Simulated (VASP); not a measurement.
Wanted: the native input for a VASP 6.6.1 run.

| Quantity | Value |
| --- | --- |
| Task | single point |
| Functional | HSE06 |
| Potentials or basis | VASP PAW PBE potentials, release 64 (Rb_sv, Br) |
| Cutoff | 520 eV |
| k mesh | 4 × 4 × 4 |
| Occupations | gaussian, width 0.01 eV |
| Spin | no spin polarisation |
| Dipole correction | no |
| Grid for exact exchange (PRECFOCK) | Normal |
| Further INCAR settings | ALGO = Normal; EDIFF = 1e-07; NBANDS = 15 |
| Share of exact exchange | 0.25 |
| Screening parameter | 0.2079 1/Å |

RbBr:

```
Rb Br
1.0
     0.00000    3.53939    3.44287
     3.53939    0.00000    3.44287
     3.53939    3.53939    0.00000
Rb Br
1 1
Direct
  0.00000 0.00000 0.00000
  0.50000 0.50000 0.50000
```

This cell differs from its parent crystal: epitaxial xy strain +2.3%.

The input as run:

POSCAR

```
RbBr
1.0
    0.0000000000      3.5393868599      3.4428708604
    3.5393868599      0.0000000000      3.4428708604
    3.5393868599      3.5393868599      0.0000000000
Rb Br
1 1
Direct
    0.0000000000      0.0000000000      0.0000000000
    0.5000000000      0.5000000000      0.5000000000
```

INCAR.step1

```
SYSTEM = RbBr
PREC     = Accurate       ! precision mode
ENCUT    = 520            ! plane-wave cutoff, eV
EDIFF    = 1E-5           ! SCF threshold, eV
ISMEAR   = 0              ! smearing method
SIGMA    = 0.01           ! smearing width, eV
LREAL    = .False.        ! projectors in reciprocal space
LASPH    = .True.         ! aspherical terms in the spheres
NELM     = 100            ! most SCF steps
ALGO     = Normal         ! electronic algorithm
ISIF     = 2              ! what is computed and relaxed
LWAVE    = .True.         ! write WAVECAR
GGA      = PE             ! functional
NBANDS   = 15             ! bands
```

INCAR.step2

```
SYSTEM = RbBr
PREC     = Accurate       ! precision mode
ENCUT    = 520            ! plane-wave cutoff, eV
EDIFF    = 1E-7           ! SCF threshold, eV
ISMEAR   = 0              ! smearing method
SIGMA    = 0.01           ! smearing width, eV
LREAL    = .False.        ! projectors in reciprocal space
LASPH    = .True.         ! aspherical terms in the spheres
NELM     = 100            ! most SCF steps
ALGO     = Normal         ! electronic algorithm
ISIF     = 2              ! what is computed and relaxed
LWAVE    = .False.        ! write WAVECAR
LCHARG   = .True.         ! write CHGCAR
GGA      = PE             ! functional
LHFCALC  = .True.         ! exact exchange
HFSCREEN = 0.2079         ! screening, 1/A
PRECFOCK = Normal       
LELF     = .True.         ! ELF
LVHAR    = .True.       
ISTART   = 1            
NBANDS   = 15             ! bands
```

KPOINTS

```
regular mesh
0
Gamma
  4 4 4
  0 0 0
```

Potentials or basis: VASP PAW PBE potentials, release 64 (Rb_sv, Br).

The run is started by

```console
$ cat potpaw_PBE.64/Rb_sv/POTCAR potpaw_PBE.64/Br/POTCAR > POTCAR
$ cp INCAR.step1 INCAR
$ mpirun -np 1 vasp_std > vasp.out
$ cp INCAR.step2 INCAR
$ mpirun -np 1 vasp_std > vasp.out
```

It gave:

```yaml
Pressure: -0.2 GPa
Band_gap_on_the_k_mesh: 5.32 eV
```

Caveat: the cell differs from its parent crystal (epitaxial xy strain +2.3%); the PAW data sets were made with another functional, which shifts forces and pressure a little.

Wall time 12 min on 1 thread of Intel(R) Xeon(R) Platinum 8559C (Emerald Rapids) (shared host), peak memory 0.34 GiB.
